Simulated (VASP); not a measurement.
TaAl3, 4 atoms in the cell. It takes space group I4/mmm (No. 139, tetragonal). The conventional cell has a = 3.590 Å, b = 3.590 Å, c = 8.640 Å, α = 90.00°, β = 90.00°, γ = 90.00°. Within 3.4 Å of Ta (site symmetry 4/mmm) lie 12 Al at 2.54 to 2.81 Å. Within 3.4 Å of Al (site symmetry 4/mmm) lie 4 Ta at 2.54 Å and 8 Al at 2.81 Å. Within 3.4 Å of Al (site symmetry -4m2) lie 8 Al at 2.54 to 2.81 Å and 4 Ta at 2.81 Å. 

* Program: VASP 6.6.1
* Task: single point
* Functional: PBEsol
* Potentials or basis: VASP PAW PBE potentials, release 64 (Ta_pv, Al)
* Cutoff: 500 eV
* k mesh: 16 × 16 × 16
* Occupations: gaussian, width 0.15 eV
* Spin: no spin polarisation
* Dipole correction: no
* Further INCAR settings: ALGO = Normal; EDIFF = 1e-06; NBANDS = 18

Potentials or basis: VASP PAW PBE potentials, release 64 (Ta_pv, Al).

Command:

```console
$ cat potpaw_PBE.64/Ta_pv/POTCAR potpaw_PBE.64/Al/POTCAR > POTCAR
$ mpirun -np 1 vasp_std > vasp.out
```

Hardware: 1 thread of Intel Xeon 8481C (shared host).

**Question.** Estimate the wall time of this run.

**Answer.** It took 6.5 min on 1 thread of Intel Xeon 8481C, on a shared host, peak memory 0.48 GiB. Counts: scf iterations 13, k points 349.
